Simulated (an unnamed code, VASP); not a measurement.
# One calculation of InGaN2, two programs

The input POSCAR:

```
InGaN2
1.0
    3.3593733127      0.0000000000      0.0000000000
   -1.6796866563      2.9093026296      0.0000000000
    0.0000000000      0.0000000000      5.5048904137
In Ga N
1 1 2
Direct
    0.0000000000      0.0000000000      0.9976350867
    0.6666666667      0.3333333333      0.4954855885
    0.6666666667      0.3333333333      0.1825196686
    0.0000000000      0.0000000000      0.6022899880
```

The input INCAR.step1:

```
SYSTEM = InGaN2
ALGO = Normal
EDIFF = 1E-5
ENCUT = 660
GGA = PE
GGA_COMPAT = .False.
ISMEAR = 0
LASPH = .True.
LCHARG = .False.
LREAL = .False.
LWAVE = .True.
NBANDS = 26
NELM = 120
PREC = Accurate
SIGMA = 0.05
```

Contents of INCAR.step2:

```
SYSTEM = InGaN2
ALGO = Normal
EDIFF = 1E-6
ENCUT = 660
GGA_COMPAT = .False.
ISIF = 2
ISMEAR = 0
ISTART = 1
LASPH = .True.
LCHARG = .False.
LMIXTAU = .True.
LREAL = .False.
LWAVE = .False.
METAGGA = R2SCAN
NBANDS = 26
NELM = 120
PREC = Accurate
SIGMA = 0.05
```

File KPOINTS:

```
k-points
0
Gamma
  12 12 6
  0 0 0
```

Input for the unnamed code:

```yaml
crystal:
  lattice:
    - [3.3593733127, 0.0, 0.0]
    - [-1.6796866563, 2.9093026296, 0.0]
    - [0.0, 0.0, 5.5048904137]
  atoms:
    - { symbol: In, position: [0.0, 0.0, 0.9976350867] }
    - { symbol: Ga, position: [0.6666666667, 0.3333333333, 0.4954855885] }
    - { symbol: "N", position: [0.6666666667, 0.3333333333, 0.1825196686] }
    - { symbol: "N", position: [0.0, 0.0, 0.602289988] }
basis:
  ecutwfc: 500
kpoints:
  mp_grid: { grid: [12, 12, 6] }
hamiltonian:
  xc: r2scan
scf:
  occupations: { method: gaussian, width: 0.05 }
output:
  forces: true
  stress: true
  eigenvalues: true
```

Alike in both runs: task single point; functional r2SCAN; k mesh 12 × 12 × 6; occupations gaussian, width 0.05 eV; no spin polarisation.

```csv
,VASP,unnamed code
version,VASP 6.6.1,unnamed code
potentials or method,"VASP PAW PBE potentials, release 64 (In_d, Ga_d, N)","scalar-relativistic, plane waves, PAW"
plane-wave cutoff (eV),660,500
valence electrons in the cell,36,36
```

|  | VASP | unnamed code | unnamed code less VASP |
| --- | --- | --- | --- |
| gap on the k mesh at the Fermi level (eV) | 0.57 | 0.57 | -0.006 |
| least direct gap on the mesh (eV) | 0.57 | 0.57 | -0.006 |
| pressure (GPa) | 3.2 | 2.5 | -0.69 |
| traceless stress, the component that is largest in VASP (GPa) | 13.34 | 13.20 | -0.133 |
| rms of the force components (eV/Å) | 2.013 | 1.991 | -0.0213 |

VASP's potentials were made for PBE, not for r2SCAN. Atom by atom the forces differ by 0.022 eV/Å (rms over components).

Cost of the runs:

- unnamed code: 13 s of wall time on 2 threads of an Arm Neoverse V2, started by `dft run input.yaml --threads 2 --pin off --max-ram 5120MiB --backend cpu --events-out ev --progress --plain --runs-dir out`.

Each run was timed once on a shared host, so it is rough. A time includes anything else that the run computed. The unnamed code was a development build.
